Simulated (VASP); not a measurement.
# AgRh in VASP: notebook

Aim: see how the results for AgRh move with the level of theory and the settings. Levels: PBEsol, PBE. Tasks: single point.

All numbers are computed with VASP 6.6.1; they aren't measurements. Logs are shortened: lines on timing, memory, paths and dates and some standing lists are left out, and cuts for length are marked.

## (1) The cell of the first run

Symmetry: P-6m2, No. 187, hexagonal system. Conventional cell: a = 2.740 Å, b = 2.740 Å, c = 4.744 Å, α = 90.00°, β = 90.00°, γ = 120.00°. Within 3.6 Å of Ag (site symmetry -6m2) lie 6 Ag at 2.74 Å and 6 Rh at 2.85 Å. Rh (site symmetry -6m2) has 6 Rh at 2.74 Å and 6 Ag at 2.85 Å within 3.6 Å.

## (2) Single point, PBEsol (volume scaled by 0.96)

The input, INCAR:

```
ALGO = Fast ; EDIFF = 1E-6
ENCUT = 520 ; GGA = PS
ISIF = 2 ; ISMEAR = -1
LASPH = T ; LCHARG = F
LREAL = F ; LWAVE = F
NBANDS = 20 ; NELM = 100
PREC = Accurate ; SIGMA = 0.05
```

The input, KPOINTS:

```
k-points
0
Gamma
  11 11 6
```

The input, POSCAR:

```
AgRh
1.0
    2.7400486223      0.0000000000      0.0000000000
   -1.3700243112      2.3729517146      0.0000000000
    0.0000000000      0.0000000000      4.7436129252
Ag Rh
1 1
Direct
    0.0000000000      0.0000000000      0.5000000000
    0.6666666667      0.3333333333      0.0000000000
```

Potentials or basis: VASP PAW PBE potentials, release 64 (Ag, Rh_pv).

Started as:

```console
> cat potpaw_PBE.64/Ag/POTCAR potpaw_PBE.64/Rh_pv/POTCAR > POTCAR
> mpirun -np 1 vasp_std > vasp.out
```

OUTCAR:

```text
EDIFF = 1E-6
   ENCUT = 520
   GGA = PS
   ISIF = 2
   ISMEAR = -1
   LASPH = T
   LREAL = F
   NELM = 100
   PREC = Accurate

 ion  position               nearest neighbor table
   1  0.000  0.000  0.500-   2 2.85   2 2.85   2 2.85   2 2.85   2 2.85   2 2.85
   2  0.667  0.333  0.000-   1 2.85   1 2.85   1 2.85   1 2.85   1 2.85   1 2.85

  LATTYP: Found a hexagonal cell.
 ALAT       =     2.7400486223
 C/A-ratio  =     1.7312148721

  Lattice vectors:

 A1 = (   2.7400486223,   0.0000000000,   0.0000000000)
 A2 = (  -1.3700243112,   2.3729517146,   0.0000000000)
 A3 = (   0.0000000000,   0.0000000000,   4.7436129252)

Analysis of symmetry for initial positions (statically):
=====================================================================
 Subroutine PRICEL returns:
 Original cell was already a primitive cell.

 Routine SETGRP: Setting up the symmetry group for a
 hexagonal supercell.

 Subroutine GETGRP returns: Found 12 space group operations
 (whereof 12 operations were pure point group operations)
 out of a pool of 24 trial point group operations.

The static configuration has the point symmetry D_3h.

Analysis of symmetry for dynamics (positions and initial velocities):
=====================================================================
 Subroutine PRICEL returns:
 Original cell was already a primitive cell.

 Routine SETGRP: Setting up the symmetry group for a
 hexagonal supercell.

 Subroutine GETGRP returns: Found 12 space group operations
 (whereof 12 operations were pure point group operations)
 out of a pool of 24 trial point group operations.

The dynamic configuration has the point symmetry D_3h.

 Subroutine INISYM returns: Found 12 space group operations
 (whereof 12 operations are pure point group operations),
 and found     1 'primitive' translations

----------------------------------------------------------------------------------------

                                     Primitive cell

  volume of cell :      30.8430

  direct lattice vectors                    reciprocal lattice vectors
     2.740048622  0.000000000  0.000000000     0.364957027  0.210708038  0.000000000
    -1.370024311  2.372951715  0.000000000     0.000000000  0.421416076  0.000000000
     0.000000000  0.000000000  4.743612925     0.000000000  0.000000000  0.210809781

  length of vectors
     2.740048622  2.740048622  4.743612925     0.421416076  0.421416076  0.210809781

  position of ions in fractional coordinates (direct lattice)
     0.000000000  0.000000000  0.500000000
     0.666666667  0.333333333  0.000000000

  ion indices of the primitive-cell ions
   primitive index   ion index
                 1           1
                 2           2

----------------------------------------------------------------------------------------

 KPOINTS: k-points

Automatic generation of k-mesh.
 Grid dimensions read from file:
 generate k-points for:   11   11    6

 Generating k-lattice:

  Cartesian coordinates                     Fractional coordinates (reciprocal lattice)
     0.033177912  0.019155276  0.000000000     0.090909091 -0.000000000  0.000000000
     0.000000000  0.038310552  0.000000000     0.000000000  0.090909091  0.000000000
     0.000000000  0.000000000  0.035134963     0.000000000  0.000000000  0.166666667

  Length of vectors
     0.038310552  0.038310552  0.035134963

  Shift w.r.t. Gamma in fractional coordinates (k-lattice)
     0.000000000  0.000000000  0.000000000

 Subroutine IBZKPT returns following result:
 ===========================================

 Found     64 irreducible k-points:

 Following reciprocal coordinates:
            Coordinates               Weight
  0.000000  0.000000  0.000000      1.000000
  0.090909  0.000000  0.000000      6.000000
  0.181818  0.000000  0.000000      6.000000
  0.272727  0.000000  0.000000      6.000000
  0.363636  0.000000  0.000000      6.000000
  0.454545  0.000000  0.000000      6.000000
[... 16 lines left out ...]
  0.090909  0.090909  0.166667     12.000000
  0.181818  0.090909  0.166667     24.000000
 [... further k-points ...]
   k-points           NKPTS =     64   k-points in BZ     NKDIM =     64   number of bands    NBANDS=     20
   number of dos      NEDOS =    301   number of ions     NIONS =      2
   total plane-waves  NPLWV =  14400
   dimension x,y,z NGX =    20 NGY =   20 NGZ =   36
   dimension x,y,z NGXF=    40 NGYF=   40 NGZF=   72
   ions per type =               1   1
   NGX,Y,Z   is equivalent  to a cutoff of  12.13, 12.13, 12.62 a.u.
   NGXF,Y,Z  is equivalent  to a cutoff of  24.27, 24.27, 25.23 a.u.
 SYSTEM =  unknown system
   PREC   = accura    normal or accurate (medium, high low for compatibility)
   ISTART =      0    job   : 0-new  1-cont  2-samecut
   ICHARG =      2    charge: 1-file 2-atom 10-const
   ISPIN  =      1    spin polarized calculation?
   LNONCOLLINEAR =      F non collinear calculations
   LSORBIT =      F    spin-orbit coupling
   LASPH  =      T    aspherical Exc in radial PAW
   ENCUT  =  520.0 eV  38.22 Ry    6.18 a.u.   5.09  5.09  8.82*2*pi/ulx,y,z
   NELM   =    100;   NELMIN=  2; NELMDL= -5     # of ELM steps
   EDIFF  = 0.1E-05   stopping-criterion for ELM
   LREAL  =      F    real-space projection
   EDIFFG = 0.1E-04   stopping-criterion for IOM
   NSW    =      0    number of steps for IOM
   IBRION =     -1    ionic relax: 0-MD 1-quasi-New 2-CG
   NFREE  =      0    steps in history (QN), initial steepest desc. (CG)
   ISIF   =      2    stress and relaxation
   ISYM   =      2    0-nonsym 1-usesym 2-fastsym
   POTIM  = 0.5000    time-step for ionic-motion
   TEBEG  =    0.0;   TEEND  =   0.0 temperature during run
   PSTRESS=    0.0 pullay stress
   NELECT =      26.0000    total number of electrons
   NUPDOWN=      -1.0000    fix difference up-down
   EMIN   =  10.00;   EMAX   =-10.00  energy-range for DOS
   EFERMI =   0.00;   METHOD = LEGACY
   ISMEAR =    -1;   SIGMA  =   0.05  broadening in eV -4-tet -1-fermi 0-gaus
   EFERMI_NEDOS =   21; number of points for ismear=-14 and -15
   IALGO  =     68    algorithm
   IMIX   =      4    mixing-type and parameters
     AMIX     =   0.40;   BMIX     =  1.00
     AMIX_MAG =   1.60;   BMIX_MAG =  1.00
  volume/ion in A,a.u.               =      15.42       104.07
  Fermi-wavevector in a.u.,A,eV,Ry     =   1.546490  2.922443 32.540123  2.391632
  Thomas-Fermi vector in A             =   2.651719
   LORBIT       =      0    0 simple, 1 ext, 2 COOP (PROOUT), +10 PAW based schemes
   GGA     = PS    functional components
   LHFCALC =     F    Hartree Fock is set to
   AEXX    =    0.0000 exact exchange contribution
   IVDW    =     0    specifies the selected vdW correction
   LEPSILON=     F    determine dielectric tensor
   LRPA    =     F    only Hartree local field effects (RPA)
 non-spin polarized calculation
 RMM-DIIS sequential band-by-band and
  energy-cutoff  :      520.00
  volume of cell :       30.84
 maximum number of plane-waves:       845
   NGX = 11   NGY = 11   NGZ = 17

 number of electron      25.9999999 magnetization

 Free energy of the ion-electron system (eV)
  ---------------------------------------------------
  ext. energy  EPLUGINS =         0.00000000
  ---------------------------------------------------
  free energy    TOTEN  =       -10.89407000 eV

  energy without entropy =      -10.86987904  energy(sigma->0) =      -10.88197452

 E-fermi :   9.2602     XC(G=0): -13.2404

 val. band max:        9.2336732254   @ k =   0.1818   0.0909   0.0000
 cond. band min:       9.2795460299   @ k =   0.2727   0.0000   0.0000
 fundamental gap:      0.0458728045
 Fermi energy:         9.2602491547

 k-point     1 :       0.0000    0.0000    0.0000
  band No.  band energies     occupation
      1     -36.4238      2.00000
      2     -36.3916      2.00000
      3     -36.3916      2.00000
      4       1.7488      2.00000
      5       3.2826      2.00000
      6       4.8927      2.00000
[... 12 lines left out ...]
     19      28.1840      0.00000
     20      31.0142      0.00000

 k-point     2 :       0.0909    0.0000    0.0000
  band No.  band energies     occupation
      1     -36.4291      2.00000
      2     -36.4188      2.00000
      3     -36.4006      2.00000
      4       2.0179      2.00000
      5       3.4468      2.00000
      6       4.7806      2.00000
[... 12 lines left out ...]
     19      27.8404      0.00000
     20      29.4235      0.00000

 k-point     3 :       0.1818    0.0000    0.0000
  band No.  band energies     occupation
      1     -36.5289      2.00000
      2     -36.4246      2.00000
      3     -36.4053      2.00000
      4       2.7375      2.00000
      5       3.7946      2.00000
      6       4.6384      2.00000
[... 12 lines left out ...]
     19      27.6617      0.00000
     20      27.6918      0.00000

 k-point     4 :       0.2727    0.0000    0.0000
  band No.  band energies     occupation
      1     -36.6581      2.00000
      2     -36.4559      2.00000
      3     -36.3876      2.00000
      4       3.3483      2.00000
      5       4.0352      2.00000
      6       4.5768      2.00000
[... 12 lines left out ...]
     19      25.7313      0.00000
     20      27.4963      0.00000

 k-point     5 :       0.3636    0.0000    0.0000
  band No.  band energies     occupation
      1     -36.7752      2.00000
      2     -36.4846      2.00000
      3     -36.3714      2.00000
      4       3.2317      2.00000
      5       4.0676      2.00000
      6       4.3167      2.00000
[... 12 lines left out ...]
     19      23.7555      0.00000
     20      24.6113      0.00000
[... 353 lines left out ...]
      6       4.5851      2.00000
[... 12 lines left out ...]
     19      23.7793      0.00000
     20      25.3648      0.00000

 k-point    22 :       0.4545    0.0000    0.1667
  band No.  band energies     occupation
      1     -36.8441      2.00000
      2     -36.5016      2.00000
      3     -36.3616      2.00000
      4       3.0782      2.00000
      5       3.6485      2.00000
      6       4.5886      2.00000
[... 12 lines left out ...]
     19      22.8225      0.00000
     20      23.2351      0.00000

 k-point    23 :       0.0909    0.0909    0.1667
  band No.  band energies     occupation
      1     -36.4954      2.00000
      2     -36.4194      2.00000
      3     -36.4099      2.00000
      4       2.7013      2.00000
      5       3.7815      2.00000
      6       4.5894      2.00000
[... 12 lines left out ...]
     19      27.0862      0.00000
     20      27.8786      0.00000

 k-point    24 :       0.1818    0.0909    0.1667
  band No.  band energies     occupation
      1     -36.6042      2.00000
      2     -36.4527      2.00000
      3     -36.3942      2.00000
      4       3.4358      2.00000
      5       4.0739      2.00000
      6       4.5166      2.00000
[... 12 lines left out ...]
     19      26.2307      0.00000
     20      27.4000      0.00000

 [... further k-points ...]

------------------------ aborting loop because EDIFF is reached ----------------------------------------

  FORCE on cell =-STRESS in cart. coord.  units (eV):
  Direction    XX          YY          ZZ          XY          YZ          ZX
  --------------------------------------------------------------------------------------
  -------------------------------------------------------------------------------------
  Total       -0.8364636     -0.8364636     -1.0778956      0.0000000      0.0000000      0.0000000
  in kB      -43.4511433    -43.4511433    -55.9926301      0.0000000      0.0000000      0.0000000
  external PRESSURE =     -47.6316389 kB  Pullay stress =       0.0000000 kB

 VOLUME and BASIS-vectors are now :
 -----------------------------------------------------------------------------
  energy-cutoff  :      520.00
  volume of cell :       30.84
      direct lattice vectors                 reciprocal lattice vectors
     2.740048622  0.000000000  0.000000000     0.364957027  0.210708038  0.000000000
    -1.370024311  2.372951715  0.000000000     0.000000000  0.421416076  0.000000000
     0.000000000  0.000000000  4.743612925     0.000000000  0.000000000  0.210809781

 POSITION                                       TOTAL-FORCE (eV/Angst)
 -----------------------------------------------------------------------------------
      0.00000      0.00000      2.37181         0.000000     -0.000000      0.000000
      1.37002      0.79098      0.00000        -0.000000      0.000000      0.000000
 -----------------------------------------------------------------------------------
    total drift:                                0.000000     -0.000000      0.000000

  FREE ENERGIE OF THE ION-ELECTRON SYSTEM (eV)
  ---------------------------------------------------
  free  energy   TOTEN  =       -10.8940700043 eV

  energy  without entropy=      -10.8698790428  energy(sigma->0) =      -10.88197452
```

Wall time 22 s (1 thread of Intel Xeon Platinum 8375C at 2.90GHz (Ice Lake), shared host); peak memory 0.16 GiB.

Results:

```yaml
Free_energy: -10.8941 eV
Pressure: -4.8 GPa
Band_gap_on_the_k_mesh: zero (band 13 reaches 10.39 eV, above the bottom of band 14 at 8.98 eV)
```

Levels at points of the mesh, in eV from the Fermi level:
| k point | band 11 | band 12 | band 13 | band 14 | band 15 | band 16 |
| --- | --- | --- | --- | --- | --- | --- |
| (0.00, 0.00, 0.00) | -1.90 | -1.90 | 0.03 | 0.14 | 0.14 | 5.60 |
| (0.00, 0.00, 0.50) | -2.65 | -1.67 | -1.67 | 0.10 | 0.10 | 11.83 |

Caveat: the PAW data sets were made with another functional, which shifts forces and pressure a little.

## (3) Single point, PBEsol (volume scaled by 1.04)

The input, INCAR:

```
SYSTEM = AgRh
PREC = Accurate ; ENCUT = 520
EDIFF = 1E-7 ; ISMEAR = -1
SIGMA = 0.05 ; LREAL = .False.
LASPH = .True. ; NELM = 100
ALGO = Normal ; ISIF = 2
LWAVE = .False. ; LCHARG = .False.
GGA = PS ; NBANDS = 20
```

The input, KPOINTS:

```
Automatic mesh
0
Gamma
  11 11 6
  0 0 0
```

The input, POSCAR:

```
AgRh
1.0
    2.8141396046      0.0000000000      0.0000000000
   -1.4070698023      2.4371163874      0.0000000000
    0.0000000000      0.0000000000      4.8718803355
Ag Rh
1 1
Direct
    0.0000000000      0.0000000000      0.5000000000
    0.6666666667      0.3333333333      0.0000000000
```

Potentials or basis: VASP PAW PBE potentials, release 64 (Ag, Rh_pv).

Started as:

```console
> cat potpaw_PBE.64/Ag/POTCAR potpaw_PBE.64/Rh_pv/POTCAR > POTCAR
> mpirun -np 1 vasp_std > vasp.out
```

It took 24 s on 1 thread of Intel Xeon Platinum 8375C at 2.90GHz (Ice Lake), shared host; peak memory 0.18 GiB.

It converged, with:

```yaml
Free_energy: -10.7274 eV
Pressure: -15.3 GPa
Band_gap_on_the_k_mesh: zero (band 13 reaches 9.05 eV, above the bottom of band 14 at 7.83 eV)
```

Stress tensor (GPa, compression positive):
```
-15.52   0.00   0.00
  0.00 -15.52   0.00
  0.00   0.00 -14.73
```

Levels at points of the mesh, in eV from the Fermi level:
```csv
k point,band 11,band 12,band 13,band 14,band 15,band 16
"(0.00, 0.00, 0.00)",-1.67,-1.67,0.13,0.13,0.23,5.05
"(0.00, 0.00, 0.50)",-2.31,-1.50,-1.50,0.10,0.10,11.23
```

Caveat: the PAW data sets were made with another functional, which shifts forces and pressure a little.

(Continued in part 2 of 2.)
